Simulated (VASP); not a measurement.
Input of a VASP 6.6.1 run:

File INCAR:

```
ALGO = Normal
DIPOL = 0.5 0.5 0.249
EDIFF = 1E-6
ENCUT = 400
GGA = PE
GGA_COMPAT = False
IDIPOL = 3
ISIF = 2
ISMEAR = 0
IVDW = 12
LASPH = True
LCHARG = False
LDIPOL = True
LREAL = False
LWAVE = False
NBANDS = 18
NELM = 120
NELMDL = -8
PREC = Accurate
SIGMA = 0.05
```

File KPOINTS:

```
k-points
0
Gamma
  6 6 1
```

Contents of POSCAR:

```
CdTeH2
1.0
    4.6795477151      0.0000000000      0.0000000000
   -2.3397738575      4.0526071995      0.0000000000
    0.0000000000      0.0000000000     18.5299487853
Cd Te H
1 1 2
Direct
    0.3333333333      0.6666666667      0.2444663414
    0.6666666667      0.3333333333      0.2158667596
   -0.0566918995      0.0566918995      0.2687513518
    0.0566918995     -0.0566918995      0.2687513518
```

Potentials or basis: VASP PAW PBE potentials, release 64 (Cd, Te, H).

Launch:

```sh
$ cat potpaw_PBE.64/Cd/POTCAR potpaw_PBE.64/Te/POTCAR potpaw_PBE.64/H/POTCAR > POTCAR
$ mpirun -np 1 vasp_std > vasp.out
```

(1) Predict the largest force.

(2) Estimate the dispersion energy per atom.

Results:

(1) 2.663 eV/Å.

(2) -0.121 eV.

Timing: the PBE+D3(BJ) single point behind this (4 atoms in its input) took 55 s (wall time) on one MPI rank of AMD EPYC 9R45 (Zen 5). The host was shared with other jobs.
